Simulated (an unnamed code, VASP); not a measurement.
# Two plane-wave programs on AgO

```xyz
2
Lattice="0.0000 2.4080 2.2876 2.4080 0.0000 2.2876 2.4080 2.4080 0.0000" Properties=species:S:1:pos:R:3 pbc="T T T"
Ag    0.0000    0.0000    0.0000
O     3.6120    3.6120    3.4314
```

Change from the starting cell: strain +0.000 along x and y, -0.050 along z, atoms carried along.

Alike in both runs: task single point; functional r2SCAN; k mesh 18 × 18 × 18; occupations gaussian, width 0.15 eV; no spin polarisation.

|  | VASP | unnamed code |
| --- | --- | --- |
| version | VASP 6.6.1 | unnamed code |
| potentials or method | VASP PAW PBE potentials, release 64 (Ag, O) | scalar-relativistic, plane waves, PAW |
| plane-wave cutoff (eV) | 660 | 500 |
| valence electrons in the cell | 17 | 25 |

|  | VASP | unnamed code | unnamed code less VASP |
| --- | --- | --- | --- |
| gap on the k mesh at the Fermi level (eV) | none | none | - |
| pressure (GPa) | 23.6 | 23.7 | +0.13 |
| traceless stress, the component that is largest in VASP (GPa) | -1.89 | -1.89 | -0.002 |

VASP's potentials were made for PBE, not for r2SCAN. A gap of «none» marks a metal or a gap that the smearing closes. VASP's potentials hold 17 valence electrons a cell and the unnamed code's 25, so a difference there can come from the potentials and not from the codes.

Run times:

- unnamed code: 23 s of wall time on 1 thread (processor not recorded), started by `dft run input.yaml --threads 1 --pin off --max-ram 1228MiB --backend cpu --events-out ev --progress --plain --runs-dir out`.

Each time is that of a single run on a host shared with other jobs, which can slow it. A time includes anything else that the run computed. The unnamed code was a development build. These times show the scale of the cost.
